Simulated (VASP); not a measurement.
ZrWN (an interface model), 12 atoms in the cell. The cell holds layers of an interface, 12 atoms: a = 3.249 Å, b = 3.249 Å, c = 26.836 Å, α = 90.00°, β = 90.00°, γ = 90.00°. 

| Quantity | Value |
| --- | --- |
| Program | VASP 6.6.1 |
| Task | single point |
| Functional | PBE |
| Potentials or basis | VASP PAW PBE potentials, release 64 (Zr_sv, N, W_sv) |
| Cutoff | 520 eV |
| k mesh | 10 × 10 × 1 |
| Occupations | methfessel-paxton, width 0.1 eV |
| Spin | no spin polarisation |
| Dipole correction | yes |
| Further INCAR settings | ALGO = Normal; EDIFF = 1e-06; NBANDS = 74; NELMDL = -8 |

Potentials or basis: VASP PAW PBE potentials, release 64 (Zr_sv, N, W_sv).

Launch:

```sh
$ cat potpaw_PBE.64/Zr_sv/POTCAR potpaw_PBE.64/N/POTCAR potpaw_PBE.64/W_sv/POTCAR > POTCAR
$ mpirun -np 1 vasp_std > vasp.out
```

Hardware: 1 thread of Oxide Virtual Turin-like Processor (shared host).

How long does it take, and how much memory?

Wall time 18 min on 1 thread of Oxide Virtual Turin-like Processor, with other jobs on the host, peak memory 0.52 GiB. Counts: scf iterations 41, k points 21.
